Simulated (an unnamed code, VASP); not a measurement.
Si3O in VASP and in the unnamed code

File INCAR:

```
SYSTEM = Si3O
PREC     = Accurate       ! precision mode
ENCUT    = 600            ! plane-wave cutoff, eV
EDIFF    = 1E-7           ! SCF threshold, eV
ISMEAR   = 0              ! smearing method
SIGMA    = 0.1            ! smearing width, eV
LREAL    = .FALSE.        ! projectors in reciprocal space
LASPH    = .TRUE.         ! aspherical terms in the spheres
NELM     = 60             ! most SCF steps
ALGO     = Normal         ! electronic algorithm
ISIF     = 3              ! what is computed and relaxed
LWAVE    = .FALSE.        ! write WAVECAR
LCHARG   = .FALSE.        ! write CHGCAR
GGA      = PE             ! functional
IBRION   = 2              ! ionic algorithm
NSW      = 100            ! ionic steps
EDIFFG   = -0.01          ! ionic threshold
```

File KPOINTS:

```
Automatic mesh
0
G
  12 12 12
  0 0 0
```

The input POSCAR:

```
Si3O
1.0
    3.7092692186      0.0000000000      0.0000000000
    0.0000000000      3.7092692186      0.0000000000
    0.0000000000      0.0000000000      3.7092692186
Si O
3 1
Direct
    0.0000000000      0.5000000000      0.5000000000
    0.5000000000      0.0000000000      0.5000000000
    0.5000000000      0.5000000000      0.0000000000
    0.0000000000      0.0000000000      0.0000000000
```

Input for the unnamed code:

```yaml
crystal:
  lattice:
    - [3.7092692186, 0.0, 0.0]
    - [0.0, 3.7092692186, 0.0]
    - [0.0, 0.0, 3.7092692186]
  atoms:
    - { symbol: Si, position: [0.0, 0.5, 0.5] }
    - { symbol: Si, position: [0.5, 0.0, 0.5] }
    - { symbol: Si, position: [0.5, 0.5, 0.0] }
    - { symbol: O, position: [0.0, 0.0, 0.0] }
basis:
  ecutwfc: 420
kpoints:
  mp_grid: { grid: [12, 12, 12] }
hamiltonian:
  xc: pbe
scf:
  occupations: { method: gaussian, width: 0.1 }
output:
  forces: true
  stress: true
  eigenvalues: true
relax:
  adjacent_minimum: "off"
  f_tol: 0.01
  max_steps: 80
  cell: { stress_tol: 0.05 }
```

Alike in both runs: task relaxation of cell and atoms; functional PBE; k mesh 12 × 12 × 12; occupations gaussian, width 0.1 eV; no spin polarisation.

```csv
,VASP,unnamed code
version,VASP 6.6.1,unnamed code
potentials or method,"VASP PAW PBE potentials, release 64 (Si, O)","scalar-relativistic, plane waves, PAW"
plane-wave cutoff (eV),600,420
valence electrons in the cell,18,18
```

```tsv
	VASP	unnamed code	unnamed code less VASP
gap on the k mesh at the Fermi level, each at its own relaxed structure (eV)	none	none	-
relaxed volume (Å³/atom)	13.08	13.09	+0.013
relaxed length of the cell vector where the two differ most in proportion (Å)	3.740	3.742	+0.0012
```

A gap of «none» marks a metal or a gap that the smearing closes.

Run times:

|  | VASP | unnamed code |
| --- | --- | --- |
| wall time | not given | 22 s |
| run on | 1 core | 1 thread |
| processor | Intel Xeon Platinum 8559C (Emerald Rapids) | Intel Xeon Platinum 8488C (Sapphire Rapids) |
| launch command | `mpirun -np 1 vasp_std > vasp.out` | `dft run input.yaml --threads 1 --pin off --max-ram 2560MiB --backend cpu --events-out ev --progress --plain --runs-dir out` |

Each run was timed once on a host shared with other jobs, which can slow it. The unnamed code's time covers its whole relaxation, of 6 steps. The unnamed code was a development build. These times show the scale of the cost.
